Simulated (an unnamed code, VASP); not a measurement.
**One calculation of TaSeS, two programs**

Contents of POSCAR:

```
TaSeS
1.0
    3.4333277683      0.0000000000      0.0000000000
   -1.7166638842      2.9733490669      0.0000000000
    0.0000000000      0.0000000000      6.3999500000
Ta Se S
1 1 1
Direct
    0.0000000000      0.0000000000      0.0105970000
    0.6666666700      0.3333333300      0.7439080000
    0.3333333300      0.6666666700      0.2454950000
```

Contents of INCAR.step1:

```
SYSTEM = TaSeS
PREC     = Accurate       ! precision mode
ENCUT    = 550            ! plane-wave cutoff, eV
ISMEAR   = 0              ! smearing method
SIGMA    = 0.1            ! smearing width, eV
LREAL    = .False.        ! projectors in reciprocal space
LASPH    = .True.         ! aspherical terms in the spheres
NELM     = 120            ! most SCF steps
NBANDS   = 18             ! bands
GGA      = PE             ! functional
ALGO     = Normal         ! electronic algorithm
EDIFF    = 1E-5           ! SCF threshold, eV
LWAVE    = .True.         ! write WAVECAR
LCHARG   = .False.        ! write CHGCAR
GGA_COMPAT= .False.
```

INCAR.step2

```
SYSTEM = TaSeS
PREC     = Accurate       ! precision mode
ENCUT    = 550            ! plane-wave cutoff, eV
EDIFF    = 1E-6           ! SCF threshold, eV
ISMEAR   = 0              ! smearing method
SIGMA    = 0.1            ! smearing width, eV
LREAL    = .False.        ! projectors in reciprocal space
LASPH    = .True.         ! aspherical terms in the spheres
NELM     = 120            ! most SCF steps
ALGO     = Normal         ! electronic algorithm
ISIF     = 2              ! what is computed and relaxed
LWAVE    = .False.        ! write WAVECAR
LCHARG   = .False.        ! write CHGCAR
METAGGA  = R2SCAN         ! meta-GGA
LMIXTAU  = .True.       
NBANDS   = 18             ! bands
ISTART   = 1            
GGA_COMPAT= .False.
```

The input KPOINTS:

```
Automatic mesh
0
Gamma
  6 6 4
  0 0 0
```

Input for the unnamed code:

```yaml
crystal:
  lattice:
    - [3.4333277683, 0.0, 0.0]
    - [-1.7166638842, 2.9733490669, 0.0]
    - [0.0, 0.0, 6.39995]
  atoms:
    - { symbol: Ta, position: [0.0, 0.0, 0.010597] }
    - { symbol: Se, position: [0.66666667, 0.33333333, 0.743908] }
    - { symbol: S, position: [0.33333333, 0.66666667, 0.245495] }
basis:
  ecutwfc: 500
kpoints:
  mp_grid: { grid: [6, 6, 4] }
hamiltonian:
  xc: r2scan
scf:
  occupations: { method: gaussian, width: 0.1 }
output:
  forces: true
  stress: true
  eigenvalues: true
```

Alike in both runs: task single point; functional r2SCAN; k mesh 6 × 6 × 4; occupations gaussian, width 0.1 eV; no spin polarisation.

```csv
,VASP,unnamed code
version,VASP 6.6.1,unnamed code
potentials or method,"VASP PAW PBE potentials, release 64 (Ta_pv, Se, S)","scalar-relativistic, plane waves, PAW"
plane-wave cutoff (eV),550,500
valence electrons in the cell,23,35
```

The unnamed code gave:

```
gap on the k mesh at the Fermi level (eV)                     : none
pressure (GPa)                                                : -1.7
traceless stress, the component that is largest in VASP (GPa) : -2.24
rms of the force components (eV/Å)                            : 0.230
```

**Question.** Estimate VASP's values.

**Answer.** gap on the k mesh at the Fermi level (eV): none; pressure (GPa): -1.5; traceless stress, the component that is largest in VASP (GPa): -2.25; rms of the force components (eV/Å): 0.220.

VASP's potentials were made for PBE, not for r2SCAN. Atom by atom the forces differ by 0.011 eV/Å (rms over components). A gap of «none» marks a metal or a gap that the smearing closes. VASP's potentials hold 23 valence electrons a cell and the unnamed code's 35, so a difference there can come from the potentials and not from the codes.

Neither program's run includes spin-orbit coupling.
